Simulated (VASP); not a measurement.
A run of VASP 6.6.1 is set up as follows.

INCAR

```
SYSTEM = Zn2Ga2O3
PREC = Accurate
ENCUT = 600
EDIFF = 1E-6
ISMEAR = 0
SIGMA = 0.15
LREAL = .FALSE.
LASPH = .TRUE.
NELM = 120
ALGO = Normal
ISIF = 2
LWAVE = .FALSE.
LCHARG = .FALSE.
GGA = PE
NBANDS = 43
GGA_COMPAT = .FALSE.
```

File KPOINTS:

```
Automatic mesh
0
G
  3 3 3
  0 0 0
```

Contents of POSCAR:

```
Zn2Ga2O3
1.0
   -3.6261778119      3.6261778119      3.4975293033
    3.6261778119     -3.6261778119      3.4975293033
    3.6261778119      3.6261778119     -3.4975293033
Zn Ga O
2 2 3
Direct
    0.7500000000      0.2500000000      0.5000000000
    0.2500000000      0.7500000000      0.5000000000
    0.2579105075      0.2579105075      0.0000000000
    0.7420894925      0.7420894925      0.0000000000
    0.5000000000      0.0000000000      0.5000000000
    0.0000000000      0.5000000000      0.5000000000
    0.0000000000      0.0000000000      0.0000000000
```

Potentials or basis: VASP PAW PBE potentials, release 64 (Zn, Ga_d, O).

Launch:

```sh
$ cat potpaw_PBE.64/Zn/POTCAR potpaw_PBE.64/Ga_d/POTCAR potpaw_PBE.64/O/POTCAR > POTCAR
$ mpirun -np 1 vasp_std > vasp.out
```

(1) Predict the pressure.

(2) Predict the largest force.

(3) Predict the band gap on the k mesh.

Results:

(1) 0.5 GPa.

(2) 0.049 eV/Å.

(3) 0.63 eV (least direct gap 0.92 eV).

The PBE single point behind this (7 atoms in its input) took 2.5 min on one MPI rank of Intel Xeon (Emerald Rapids). The host was shared, so the time is rough.
